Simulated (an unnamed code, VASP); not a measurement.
Two plane-wave programs on ZnO2

```
Zn O
1.0
     4.77974    0.29817    0.29817
     0.29817    4.77974    0.29817
     0.29817    0.29817    4.77974
Zn O
4 8
Direct
  0.00000 0.50000 0.50000
  0.50000 0.50000 0.00000
  0.50000 0.00000 0.50000
  0.00000 0.00000 0.00000
  0.41246 0.08754 0.91246
  0.08754 0.91246 0.41246
  0.91246 0.41246 0.08754
  0.58754 0.58754 0.58754
  0.41246 0.41246 0.41246
  0.08754 0.58754 0.91246
  0.91246 0.08754 0.58754
  0.58754 0.91246 0.08754
```

Alike in both runs: task single point; functional PBEsol; k mesh 6 × 6 × 6; occupations gaussian, width 0.05 eV; no spin polarisation.

|  | VASP | unnamed code |
| --- | --- | --- |
| version | VASP 6.6.1 | unnamed code |
| potentials or method | VASP PAW PBE potentials, release 64 (Zn, O) | scalar-relativistic, plane waves, PAW |
| plane-wave cutoff (eV) | 600 | 520 |
| valence electrons in the cell | 96 | 96 |

```tsv
	VASP	unnamed code	unnamed code less VASP
gap on the k mesh at the Fermi level (eV)	none	none	-
pressure (GPa)	16.0	14.8	-1.27
traceless stress, the component that is largest in VASP (GPa)	-12.42	-12.33	+0.091
rms of the force components (eV/Å)	1.010	0.911	-0.0998
```

VASP's potentials were made for PBE, not for PBEsol. Atom by atom the forces differ by 0.107 eV/Å (rms over components). A gap of «none» marks a metal or a gap that the smearing closes. With one functional, cell and mesh, what is left measures potentials, basis and numerics.

How long it took:

- unnamed code: 7 s of wall time on 4 threads of an Intel Xeon Platinum 8259CL (Skylake/Cascade Lake), started by `dft run input.yaml --threads 4 --pin off --max-ram 8192MiB --backend cpu --events-out ev --progress --plain --runs-dir out`.

Each run was timed once on a host shared with other jobs, which can slow it. A time includes anything else that the run computed. The unnamed code was a development build. These times show the scale of the cost.
